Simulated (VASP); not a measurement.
Write the native input for VASP 6.6.1 that does the following.

```yaml
Task: single point
Functional: LDA
Potentials_or_basis: VASP PAW LDA potentials, release 64 (F)
Cutoff: 520 eV
k_mesh: 1 × 1 × 1
Occupations: fermi-dirac, width 0.01 eV
Spin: no spin polarisation
Dipole_correction: no
Further_INCAR_settings: ALGO = Normal; EDIFF = 1e-06; NBANDS = 14; NELMDL = -8
```

The structure of F2 lies in POSCAR:

```
F
1.0
   12.0000000000      0.0000000000      0.0000000000
    0.0000000000     12.3000000000      0.0000000000
    0.0000000000      0.0000000000     12.6000000000
F
2
Direct
    0.5000000000      0.5000000000      0.4451485082
    0.5000000000      0.5000000000      0.5548514918
```

The input as run:

INCAR

```
SYSTEM = F
  PREC = Accurate
  ENCUT = 520
  EDIFF = 1E-6
  ISMEAR = -1
  SIGMA = 0.01
  LREAL = .FALSE.
  LASPH = .TRUE.
  NELM = 120
  ALGO = Normal
  ISIF = 2
  LWAVE = .FALSE.
  LCHARG = .FALSE.
  GGA = CA
  NBANDS = 14
  GGA_COMPAT = .FALSE.
  NELMDL = -8
```

KPOINTS

```
regular mesh
0
G
  1 1 1
  0 0 0
```

Potentials or basis: VASP PAW LDA potentials, release 64 (F).

Run with:

```bash
$ cat potpaw_LDA.64/F/POTCAR > POTCAR
$ mpirun -np 1 vasp_gam > vasp.out
```

Results of the run:

* Largest force: 0.681 eV/Å
* Gap between the frontier levels: 3.73 eV

Wall time 47 s on 1 thread of Intel(R) Xeon(R) Platinum 8375C CPU @ 2.90GHz (Ice Lake) (shared host), peak memory 0.8 GiB.
